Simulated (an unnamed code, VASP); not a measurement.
**Two plane-wave programs on Zn4HO4**

```
Zn O H
1.0
     5.51481    0.00000    0.00000
     0.00000    5.51481    0.00000
     0.00000    0.00000    3.24301
Zn O H
4 4 1
Direct
  0.18207 0.18207 0.50000
  0.81793 0.81793 0.50000
  0.68207 0.31793 0.00000
  0.31793 0.68207 0.00000
  0.81800 0.18200 0.50000
  0.18200 0.81800 0.50000
  0.68200 0.68200 0.00000
  0.31800 0.31800 0.00000
  0.00004 0.88200 0.50000
```

Alike in both runs: task single point; functional PBEsol; k mesh 4 × 4 × 8; occupations gaussian, width 0.05 eV; no spin polarisation.

|  | VASP | unnamed code |
| --- | --- | --- |
| version | VASP 6.6.1 | unnamed code |
| potentials or method | VASP PAW PBE potentials, release 64 (Zn, O_h, H_h) | scalar-relativistic, plane waves, PAW |
| plane-wave cutoff (eV) | 1000 | 420 |
| valence electrons in the cell | 73 | 73 |

|  | VASP | unnamed code | unnamed code less VASP |
| --- | --- | --- | --- |
| gap on the k mesh at the Fermi level (eV) | none | none | - |
| rms of the force components (eV/Å) | 5.581 | 5.445 | -0.1361 |

VASP's potentials were made for PBE, not for PBEsol, and the unnamed code warns of the same on its side. Atom by atom the forces differ by 0.140 eV/Å (rms over components). A gap of «none» marks a metal or a gap that the smearing closes.

Time and hardware:

|  | VASP | unnamed code |
| --- | --- | --- |
| wall time | not given | 24 s |
| run on | 1 core | 4 threads |
| processor | Intel Xeon 6975P-C (Granite Rapids) | Arm Neoverse N1 |
| launch command | `mpirun -np 1 vasp_std > vasp.out` | `dft run input.yaml --threads 4 --pin off --max-ram 8192MiB --backend cpu --events-out ev --progress --plain --runs-dir out` |

Each time is that of a single run on a host shared with other jobs, which can slow it. A run may also have computed things that aren't shown. The unnamed code was a development build. These times show the scale of the cost.
